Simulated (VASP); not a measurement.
The system is SnBrCl3.

```
Sn Br Cl
1.0
     3.53598   -3.54984    0.00000
     3.53598    3.54984    0.00000
    -0.00098    0.00000    4.99146
Sn Br Cl
1 1 3
Cartesian
  3.5355 3.4882 2.4957
  3.5360 0.0133 0.0000
  5.3178 -1.7390 2.4020
  1.7532 -1.7390 2.5894
  3.5360 -3.4399 0.0000
```

The cell was generated, and may not be a known phase.

```yaml
Program: VASP 6.6.1
Task: relaxation of cell and atoms
Functional: PBE
Potentials_or_basis: VASP PAW PBE potentials, release 64 (Sn_d, Br, Cl)
Cutoff: 500 eV
k_mesh: 3 × 3 × 3
Occupations: gaussian, width 0.15 eV
Spin: no spin polarisation
```

At the start: pressure 5.9 GPa; volume 25.06 Å³/atom.

**Question.** Where does the relaxation end?

**Answer.** Over 3 steps the energy falls by 65.9 meV/atom and the volume is 29.17 Å³/atom (+16.4 %); space group C2 (No. 5, to 0.1 Å) before and after.

Step by step:
```tsv
step	energy change (eV)	largest force (eV/Å)	pressure (GPa)	volume (Å³)
1	0.0000	0.3598	5.87	125.31
2	-0.3246	0.0529	0.57	142.72
3	-0.3296	0.0702	-0.04	145.87
```

Final structure:
```
CELL_PARAMETERS angstrom
3.72493 -3.73602 0.00250
3.72493 3.73602 0.00250
0.00251 0.00000 5.24101
ATOMIC_POSITIONS crystal
Sn 0.00657 0.99343 0.50000
Br 0.49743 0.50257 0.00000
Cl 0.99619 0.50316 0.48181
Cl 0.49684 0.00381 0.51819
Cl 0.98413 0.01586 0.00000
```

Caveat: the k points lie up to 0.40 Å⁻¹ apart in the final cell; the volume moved by over 15 % at a fixed basis, so the end points are rough; the relaxation stopped at a loose force limit of 0.08 eV/Å, so its end isn't a converged minimum.

The PBE cell relaxation behind this (5 atoms in its input) needed 64 s (wall time) on one MPI rank of Intel Xeon 8481C. The command was `mpirun -np 1 vasp_std > vasp.out`. The host was shared, so the time is rough.
